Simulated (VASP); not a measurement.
# Gd (Im-3m) in VASP: a series of runs

Runs on Gd. Level: PBE. Tasks: density of states, electric field gradients.

Program: VASP 6.6.1. These are calculated values, not measurements. Logs are shortened: lines on timing, memory, paths and dates and some standing lists are left out, and cuts for length are marked.

## 1. The cell of the first run

Symmetry: Im-3m, No. 229, cubic system. The conventional cell has a = 4.046 Å, b = 4.046 Å, c = 4.046 Å, α = 90.00°, β = 90.00°, γ = 90.00°. Gd (site symmetry m-3m) has 14 Gd at 3.50 to 4.05 Å within 4.6 Å.

## 2. Density of states, PBE, collinear spin, ferromagnetic start

File POSCAR:

```
Gd
1.0
   -2.0229695821      2.0229695821      2.0229695821
    2.0229695821     -2.0229695821      2.0229695821
    2.0229695821      2.0229695821     -2.0229695821
Gd
1
Direct
    0.0000000000      0.0000000000      0.0000000000
```

File INCAR.step1:

```
SYSTEM = Gd
PREC = Accurate
ENCUT = 520
EDIFF = 1E-6
ISMEAR = -1
SIGMA = 0.05
LREAL = .False.
LASPH = .True.
NELM = 150
ALGO = Normal
ISIF = 2
LWAVE = .False.
LCHARG = .True.
ISPIN = 2
MAGMOM = 7
LMAXMIX = 6
GGA = PE
NBANDS = 19
```

File KPOINTS.step1:

```
Automatic mesh
0
Gamma
  13 13 13
  0 0 0
```

File INCAR.step2:

```
SYSTEM = Gd
PREC = Accurate
ENCUT = 520
EDIFF = 1E-6
ISMEAR = -5
SIGMA = 0.05
LREAL = .False.
LASPH = .True.
NELM = 150
ALGO = Normal
ISIF = 2
LWAVE = .False.
LCHARG = .False.
ISPIN = 2
MAGMOM = 7
LORBIT = 11
LMAXMIX = 6
GGA = PE
NEDOS = 2001
ICHARG = 11
```

File KPOINTS.step2:

```
Automatic mesh
0
Gamma
  20 20 20
  0 0 0
```

Potentials or basis: VASP PAW PBE potentials, release 64 (Gd).

Started as:

```console
> cat potpaw_PBE.64/Gd/POTCAR > POTCAR
> cp INCAR.step1 INCAR
> cp KPOINTS.step1 KPOINTS
> mpirun -np 1 vasp_std > vasp.out
> cp INCAR.step2 INCAR
> cp KPOINTS.step2 KPOINTS
> mpirun -np 1 vasp_std > vasp.out
```

OUTCAR:

```text
SYSTEM = Gd
   PREC = Accurate
   ENCUT = 520
   EDIFF = 1E-6
   ISMEAR = -5
   LREAL = .False.
   LASPH = .True.
   NELM = 150
   ISIF = 2
   ISPIN = 2
   LORBIT = 11
   GGA = PE
   ICHARG = 11

 ion  position               nearest neighbor table
   1  0.000  0.000  0.000-

  LATTYP: Found a body centered cubic cell.
 ALAT       =     4.0459391642

  Lattice vectors:

 A1 = (  -2.0229695821,   2.0229695821,   2.0229695821)
 A2 = (   2.0229695821,  -2.0229695821,   2.0229695821)
 A3 = (   2.0229695821,   2.0229695821,  -2.0229695821)

Analysis of symmetry for initial positions (statically):
=====================================================================
 Subroutine PRICEL returns:
 Original cell was already a primitive cell.

 Routine SETGRP: Setting up the symmetry group for a
 body centered cubic supercell.

 Subroutine GETGRP returns: Found 48 space group operations
 (whereof 48 operations were pure point group operations)
 out of a pool of 48 trial point group operations.

The static configuration has the point symmetry O_h .

Analysis of symmetry for dynamics (positions and initial velocities):
=====================================================================
 Subroutine PRICEL returns:
 Original cell was already a primitive cell.

 Routine SETGRP: Setting up the symmetry group for a
 body centered cubic supercell.

 Subroutine GETGRP returns: Found 48 space group operations
 (whereof 48 operations were pure point group operations)
 out of a pool of 48 trial point group operations.

The dynamic configuration has the point symmetry O_h .

Analysis of structural, dynamic, and magnetic symmetry:
=====================================================================
 Subroutine PRICEL returns:
 Original cell was already a primitive cell.

 Routine SETGRP: Setting up the symmetry group for a
 body centered cubic supercell.

 Subroutine GETGRP returns: Found 48 space group operations
 (whereof 48 operations were pure point group operations)
 out of a pool of 48 trial point group operations.

The overall configuration has the point symmetry O_h .

 Subroutine INISYM returns: Found 48 space group operations
 (whereof 48 operations are pure point group operations),
 and found     1 'primitive' translations

----------------------------------------------------------------------------------------

                                     Primitive cell

  volume of cell :      33.1153

  direct lattice vectors                    reciprocal lattice vectors
    -2.022969582  2.022969582  2.022969582     0.000000000  0.247161403  0.247161403
     2.022969582 -2.022969582  2.022969582     0.247161403  0.000000000  0.247161403
     2.022969582  2.022969582 -2.022969582     0.247161403  0.247161403  0.000000000

  length of vectors
     3.503886098  3.503886098  3.503886098     0.349539008  0.349539008  0.349539008

  position of ions in fractional coordinates (direct lattice)
     0.000000000  0.000000000  0.000000000

  ion indices of the primitive-cell ions
   primitive index   ion index
                 1           1

----------------------------------------------------------------------------------------

 KPOINTS: Automatic mesh

Automatic generation of k-mesh.
 Grid dimensions read from file:
 generate k-points for:   20   20   20

 Generating k-lattice:

  Cartesian coordinates                     Fractional coordinates (reciprocal lattice)
     0.000000000  0.012358070  0.012358070     0.050000000  0.000000000  0.000000000
     0.012358070  0.000000000  0.012358070     0.000000000  0.050000000  0.000000000
     0.012358070  0.012358070  0.000000000     0.000000000  0.000000000  0.050000000

  Length of vectors
     0.017476950  0.017476950  0.017476950

  Shift w.r.t. Gamma in fractional coordinates (k-lattice)
     0.000000000  0.000000000  0.000000000

 TETIRR: Found   9408 inequivalent tetrahedra from    48000

 Subroutine IBZKPT returns following result:
 ===========================================

 Found    256 irreducible k-points:

 Following reciprocal coordinates:
            Coordinates               Weight
  0.000000  0.000000  0.000000      1.000000
  0.050000  0.000000  0.000000     12.000000
  0.100000  0.000000  0.000000     12.000000
  0.150000  0.000000  0.000000     12.000000
  0.200000  0.000000  0.000000     12.000000
  0.250000  0.000000  0.000000     12.000000
[... 16 lines left out ...]
  0.200000  0.100000  0.000000     48.000000
  0.250000  0.100000  0.000000     48.000000
 [... further k-points ...]
   k-points           NKPTS =    256   k-points in BZ     NKDIM =    256   number of bands    NBANDS=     17
   number of dos      NEDOS =   2001   number of ions     NIONS =      1
   total plane-waves  NPLWV =  21952
   dimension x,y,z NGX =    28 NGY =   28 NGZ =   28
   dimension x,y,z NGXF=    56 NGYF=   56 NGZF=   56
   ions per type =               1
   NGX,Y,Z   is equivalent  to a cutoff of  13.28, 13.28, 13.28 a.u.
   NGXF,Y,Z  is equivalent  to a cutoff of  26.57, 26.57, 26.57 a.u.
 SYSTEM =  Gd
   PREC   = accura    normal or accurate (medium, high low for compatibility)
   ISTART =      0    job   : 0-new  1-cont  2-samecut
   ICHARG =     11    charge: 1-file 2-atom 10-const
   ISPIN  =      2    spin polarized calculation?
   LNONCOLLINEAR =      F non collinear calculations
   LSORBIT =      F    spin-orbit coupling
   LASPH  =      T    aspherical Exc in radial PAW
   ENCUT  =  520.0 eV  38.22 Ry    6.18 a.u.   6.51  6.51  6.51*2*pi/ulx,y,z
   NELM   =    150;   NELMIN=  2; NELMDL=  0     # of ELM steps
   EDIFF  = 0.1E-05   stopping-criterion for ELM
   LREAL  =      F    real-space projection
   EDIFFG = 0.1E-04   stopping-criterion for IOM
   NSW    =      0    number of steps for IOM
   IBRION =     -1    ionic relax: 0-MD 1-quasi-New 2-CG
   NFREE  =      0    steps in history (QN), initial steepest desc. (CG)
   ISIF   =      2    stress and relaxation
   ISYM   =      2    0-nonsym 1-usesym 2-fastsym
   POTIM  = 0.5000    time-step for ionic-motion
   TEBEG  =    0.0;   TEEND  =   0.0 temperature during run
   PSTRESS=    0.0 pullay stress
   NELECT =      18.0000    total number of electrons
   NUPDOWN=      -1.0000    fix difference up-down
   EMIN   =  10.00;   EMAX   =-10.00  energy-range for DOS
   EFERMI =   0.00;   METHOD = LEGACY
   ISMEAR =    -5;   SIGMA  =   0.05  broadening in eV -4-tet -1-fermi 0-gaus
   EFERMI_NEDOS =   21; number of points for ismear=-14 and -15
   IALGO  =     38    algorithm
   IMIX   =      4    mixing-type and parameters
     AMIX     =   0.40;   BMIX     =  1.00
     AMIX_MAG =   1.60;   BMIX_MAG =  1.00
  volume/ion in A,a.u.               =      33.12       223.47
  Fermi-wavevector in a.u.,A,eV,Ry     =   1.336051  2.524770 24.286833  1.785032
  Thomas-Fermi vector in A             =   2.464707
   LORBIT       =     11    0 simple, 1 ext, 2 COOP (PROOUT), +10 PAW based schemes
   GGA     = PE    functional components
   LHFCALC =     F    Hartree Fock is set to
   AEXX    =    0.0000 exact exchange contribution
   IVDW    =     0    specifies the selected vdW correction
   LEPSILON=     F    determine dielectric tensor
   LRPA    =     F    only Hartree local field effects (RPA)
 spin polarized calculation
 Fermi weights with tetrahedron method with Bloechl corrections
  energy-cutoff  :      520.00
  volume of cell :       33.12
 maximum number of plane-waves:       935
 NGX is ok and might be reduce to    28

 number of electron      18.0000008 magnetization       7.6497055

 Free energy of the ion-electron system (eV)
  ---------------------------------------------------
  ext. energy  EPLUGINS =         0.00000000
  ---------------------------------------------------
  free energy    TOTEN  =       -11.61328595 eV

  energy without entropy =      -11.61328595  energy(sigma->0) =      -11.61328595

 E-fermi :   2.9793     XC(G=0):  -9.9702

 val. band max:        2.9874801765   @ k =  -0.3500   0.4000   0.0500
 cond. band min:       2.9103512722   @ k =  -0.4000  -0.4000   0.1500
 fundamental gap:     -0.0771289043
 Fermi energy:         2.9792617767

 spin component 1

 k-point     1 :       0.0000    0.0000    0.0000
  band No.  band energies     occupation
      1     -42.3431      1.00000
      2     -19.3629      1.00000
      3     -19.3628      1.00000
      4     -19.3628      1.00000
      5      -2.1098      1.00000
      6      -1.9697      1.00000
[... 9 lines left out ...]
     16       6.5010      0.00000
     17       6.5010      0.00000

 k-point     2 :       0.0500    0.0000    0.0000
  band No.  band energies     occupation
      1     -42.3414      1.00000
      2     -19.3811      1.00000
      3     -19.3685      1.00000
      4     -19.3629      1.00000
      5      -2.0378      1.00000
      6      -1.9687      1.00000
[... 9 lines left out ...]
     16       6.4139      0.00000
     17       6.5011      0.00000
[... 421 lines left out ...]
 k-point    24 :       0.2500    0.1000    0.0000
  band No.  band energies     occupation
      1     -42.2966      1.00000
      2     -19.8365      1.00000
      3     -19.5191      1.00000
      4     -19.3893      1.00000
      5      -1.9493      1.00000
      6      -1.9214      1.00000
[... 9 lines left out ...]
     16       6.9474      0.00000
     17       7.0024      0.00000

 [... further k-points ...]

 spin component 2

 k-point     1 :       0.0000    0.0000    0.0000
  band No.  band energies     occupation
      1     -39.0912      1.00000
      2     -16.9489      1.00000
      3     -16.9489      1.00000
      4     -16.9489      1.00000
      5      -1.2098      1.00000
      6       3.3308      0.00000
[... 9 lines left out ...]
     16       7.5762      0.00000
     17       7.5762      0.00000

 k-point     2 :       0.0500    0.0000    0.0000
  band No.  band energies     occupation
      1     -39.0891      1.00000
      2     -16.9713      1.00000
      3     -16.9555      1.00000
      4     -16.9491      1.00000
      5      -1.1341      1.00000
      6       3.3271      0.00000
[... 9 lines left out ...]
     16       7.4900      0.00000
     17       7.5812      0.00000
[... 421 lines left out ...]
 k-point    24 :       0.2500    0.1000    0.0000
  band No.  band energies     occupation
      1     -39.0329      1.00000
      2     -17.5219      1.00000
      3     -17.1339      1.00000
      4     -16.9829      1.00000
      5       1.0165      1.00000
      6       3.2382      0.00000
[... 9 lines left out ...]
     16       8.1653      0.00000
     17       8.4221      0.00000

 [... further k-points ...]

------------------------ aborting loop because EDIFF is reached ----------------------------------------

  FORCE on cell =-STRESS in cart. coord.  units (eV):
  Direction    XX          YY          ZZ          XY          YZ          ZX
  --------------------------------------------------------------------------------------
  -------------------------------------------------------------------------------------
  Total       -0.3182861     -0.3182861     -0.3182861      0.0000000      0.0000000      0.0000000
  in kB      -15.3992702    -15.3992702    -15.3992702      0.0000000      0.0000000      0.0000000
  external PRESSURE =     -15.3992702 kB  Pullay stress =       0.0000000 kB

 VOLUME and BASIS-vectors are now :
 -----------------------------------------------------------------------------
  energy-cutoff  :      520.00
  volume of cell :       33.12
      direct lattice vectors                 reciprocal lattice vectors
    -2.022969582  2.022969582  2.022969582     0.000000000  0.247161403  0.247161403
     2.022969582 -2.022969582  2.022969582     0.247161403  0.000000000  0.247161403
     2.022969582  2.022969582 -2.022969582     0.247161403  0.247161403  0.000000000

 POSITION                                       TOTAL-FORCE (eV/Angst)
 -----------------------------------------------------------------------------------
      0.00000      0.00000      0.00000        -0.000000     -0.000000      0.000000
 -----------------------------------------------------------------------------------
    total drift:                                0.000000      0.000000     -0.000000

  FREE ENERGIE OF THE ION-ELECTRON SYSTEM (eV)
  ---------------------------------------------------
  free  energy   TOTEN  =       -11.6132859510 eV

  energy  without entropy=      -11.6132859510  energy(sigma->0) =      -11.61328595

 total charge

# of ion       s       p       d       f       tot
--------------------------------------------------
    1        2.072   5.561   0.591   6.970  15.194

 magnetization (x)

# of ion       s       p       d       f       tot
--------------------------------------------------
    1        0.002  -0.057   0.246   6.831   7.022
```

Wall time 7.3 min (1 thread of AMD EPYC 7R43 (Zen 3), shared host); peak memory 0.36 GiB.

What came out:

* Net moment: 7.65 μB per cell
* Site moments: Gd +7.02 μB
* Valence electrons inside the program's atomic spheres: Gd 15.19

Levels at points of the mesh, in eV from the Fermi level:
Spin up:
| k point | band 9 | band 10 | band 11 | band 12 | band 13 | band 14 | band 15 | band 16 | band 17 |
| --- | --- | --- | --- | --- | --- | --- | --- | --- | --- |
| (0.00, 0.00, 0.00) | -4.82 | -4.82 | -4.82 | -4.80 | 1.28 | 1.28 | 1.28 | 3.52 | 3.52 |
| (0.50, 0.00, 0.00) | -4.83 | -4.83 | -4.81 | -2.44 | -0.32 | 1.08 | 3.41 | 4.19 | 6.13 |
| (0.50, 0.50, 0.50) | -4.81 | -4.81 | -4.81 | -1.92 | -1.92 | 5.46 | 5.48 | 5.52 | 5.88 |
Spin down:
```
           k point  band 2  band 3  band 4  band 5  band 6  band 7  band 8  band 9
(0.00, 0.00, 0.00)  -19.93  -19.93  -19.93   -4.19    0.35    0.35    0.35    0.65
(0.50, 0.00, 0.00)  -20.77  -20.19  -19.94   -1.52    0.36    0.41    0.49    0.59
(0.50, 0.50, 0.50)  -20.50  -20.50  -20.50   -1.13   -1.13    0.41    0.47    0.47
```

Caveat: spin-orbit coupling is left out, which moves the levels of the heavy elements; tetrahedron occupations give inexact forces and stress in metals. The state reached can hang on the start; a lower one may exist.

[end of part 1 of 2]
